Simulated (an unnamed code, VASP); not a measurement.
## Two plane-wave programs on BW3

```
B W
1.0
     3.82698    0.00000    0.00000
     0.00000    3.82698    0.00000
     0.00000    0.00000    3.82698
B W
1 3
Direct
  0.00000 0.00000 0.00000
  0.50000 0.50000 0.00000
  0.50000 0.00000 0.50000
  0.00000 0.50000 0.50000
```

Change from the starting cell: species swapped into the VIr3 type (Pm-3m, No. 221).

Alike in both runs: functional PBE; k mesh 12 × 12 × 12; occupations gaussian, width 0.1 eV; no spin polarisation.

The unnamed code relaxed the structure, and its values are those at the end. VASP's run is a single point on that final structure, the one shown.

|  | VASP | unnamed code |
| --- | --- | --- |
| version | VASP 6.6.1 | unnamed code |
| potentials or method | VASP PAW PBE potentials, release 64 (B, W_sv) | scalar-relativistic, plane waves, PAW |
| plane-wave cutoff (eV) | 520 | 420 |
| valence electrons in the cell | 45 | 45 |

```csv
,VASP,unnamed code,unnamed code less VASP
gap on the k mesh at the Fermi level (eV),none,none,-
pressure (GPa),0.7,0.0,-0.65
```

A gap of «none» marks a metal or a gap that the smearing closes. With one functional, cell and mesh, what is left measures potentials, basis and numerics.

Neither program's run includes spin-orbit coupling.

Cost of the runs:

- unnamed code: 31 s of wall time on 1 thread of an Arm Neoverse V1, started by `dft run input.yaml --threads 1 --pin off --max-ram 2560MiB --backend cpu --events-out ev --progress --plain --runs-dir out`.

Each time is that of a single run on a shared host, so it is rough. The unnamed code's time covers its whole relaxation, of 4 steps. The unnamed code was a development build. These times show the scale of the cost.
